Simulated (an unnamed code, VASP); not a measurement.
## WC in VASP and in the unnamed code

```
W C
1.0
     2.90050    0.01450    0.01450
    -1.43769    2.50466    0.00531
     0.01414    0.01414    2.82900
W C
1 1
Direct
  0.00000 0.00000 0.00000
  0.66667 0.33333 0.50000
```

Change from the starting cell: equal xy, yz and zx shear strains of +1 %, PAW files.

Alike in both runs: task electric field gradients; functional PBE; k mesh 13 × 13 × 12; occupations fermi-dirac, width 0.05 eV; no spin polarisation.

```csv
,VASP,unnamed code
version,VASP 6.6.1,unnamed code
potentials or method,"VASP PAW PBE potentials, release 64 (W_sv, C)","PAW with the unnamed code's default frozen-core files, scalar-relativistic"
plane-wave cutoff (eV),520,420
valence electrons in the cell,18,18
```

```csv
,VASP,unnamed code,unnamed code less VASP
pressure (GPa),9.7,8.5,-1.18
"traceless stress, the component that is largest in VASP (GPa)",-3.19,-3.17,+0.014
rms of the force components (eV/Å),0.032,0.032,-0.0009
size of Vzz on the site where it differs most (V/Å²),148.5,145.7,-2.85
```

Atom by atom the forces differ by 0.001 eV/Å (rms over components).

Neither program's run includes spin-orbit coupling.

Cost of the runs:

- unnamed code: 13 s of wall time on 1 thread of an Intel Xeon 6975P-C (Granite Rapids), started by `dft run input.yaml --threads 1 --pin off --max-ram 3072MiB --backend cpu --events-out ev --progress --plain --runs-dir out`.

Each run was timed once on a shared host, so it is rough. A run may also have computed things that aren't shown. The unnamed code was a development build.
